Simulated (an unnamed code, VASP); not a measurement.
**CaF2: VASP beside the unnamed code**

Contents of INCAR:

```
SYSTEM = CaF2
ALGO = Normal
EDIFF = 1E-7
EDIFFG = -0.02
ENCUT = 600
GGA = PE
GGA_COMPAT = .FALSE.
IBRION = 2
ISIF = 3
ISMEAR = 0
IVDW = 13
LASPH = .TRUE.
LCHARG = .FALSE.
LREAL = .FALSE.
LWAVE = .FALSE.
NELM = 120
NELMIN = 4
NSW = 80
PREC = Accurate
SIGMA = 0.01
```

The input KPOINTS:

```
k-points
0
G
  6 6 6
  0 0 0
```

File POSCAR:

```
CaF2
1.0
    0.0000000000      2.7310000000      2.7310000000
    2.7310000000      0.0000000000      2.7310000000
    2.7310000000      2.7310000000      0.0000000000
Ca F
1 2
Direct
    0.0000000000      0.0000000000      0.0000000000
    0.2500000000      0.2500000000      0.2500000000
    0.7500000000      0.7500000000      0.7500000000
```

Input for the unnamed code:

```yaml
crystal:
  lattice:
    - [0.0, 2.731, 2.731]
    - [2.731, 0.0, 2.731]
    - [2.731, 2.731, 0.0]
  atoms:
    - { symbol: Ca, position: [0.0, 0.0, 0.0] }
    - { symbol: F, position: [0.25, 0.25, 0.25] }
    - { symbol: F, position: [0.75, 0.75, 0.75] }
basis:
  ecutwfc: 510.0
kpoints:
  mp_grid:
    grid: [6, 6, 6]
    shift: [0.0, 0.0, 0.0]
hamiltonian:
  xc: pbe
  dispersion: d4
scf:
  occupations:
    method: fixed
relax:
  f_tol: 0.02
  cell: {}
```

Alike in both runs: task relaxation of cell and atoms; functional PBE; dispersion D4; k mesh 6 × 6 × 6; no spin polarisation.

```csv
,VASP,unnamed code
version,VASP 6.6.1,unnamed code
potentials or method,"VASP PAW PBE potentials, release 64 (Ca_sv, F), cutoff 600 eV","plane waves, PAW"
occupations,"gaussian, width 0.01 eV",fixed
valence electrons in the cell,24,24
```

|  | VASP | unnamed code | unnamed code less VASP |
| --- | --- | --- | --- |
| relaxed volume (Å³/atom) | 13.76 | 13.73 | -0.026 |
| relaxed length of the cell vector where the two differ most in proportion (Å) | 3.879 | 3.877 | -0.0025 |
